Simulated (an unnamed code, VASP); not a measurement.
## Ti4B in VASP and in the unnamed code

```xyz
5
Lattice="-2.7033 2.7033 2.7033 2.7033 -2.7033 2.7033 2.7033 2.7033 -2.7033" Properties=species:S:1:pos:R:3 pbc="T T T"
Ti    1.3517    1.3517    1.3517
Ti    1.3517    1.3517   -1.3517
Ti    1.3517   -1.3517    1.3517
Ti   -1.3517    1.3517    1.3517
B     0.0000    0.0000    0.0000
```

Alike in both runs: functional PBE; k mesh 10 × 10 × 10; occupations gaussian, width 0.1 eV; no spin polarisation.

The unnamed code relaxed the structure, and its values are those at the end. VASP's run is a single point on that final structure, the one shown.

|  | VASP | unnamed code |
| --- | --- | --- |
| version | VASP 6.6.1 | unnamed code |
| potentials or method | VASP PAW PBE potentials, release 64 (Ti_sv, B) | scalar-relativistic, plane waves, PAW |
| plane-wave cutoff (eV) | 520 | 420 |
| valence electrons in the cell | 51 | 51 |

The unnamed code gave:

| Item | Value |
| --- | --- |
| gap on the k mesh at the Fermi level (eV) | none |
| pressure (GPa) | 0.0 |

**Question.** Estimate VASP's values.

**Answer.** gap on the k mesh at the Fermi level (eV): none; pressure (GPa): -0.1.

A gap of «none» marks a metal or a gap that the smearing closes. The functional is the same, so the differences come from potentials, cutoffs and numerics.

How long it took:

- unnamed code: 25 s of wall time on 1 thread of an Intel Xeon at 2.7 GHz, started by `dft run input.yaml --threads 1 --pin off --max-ram 2560MiB --backend cpu --events-out ev --progress --plain --runs-dir out`.

Each run was timed once on a host shared with other jobs, which can slow it. The unnamed code's time covers its whole relaxation, of 3 steps. The unnamed code was a development build.
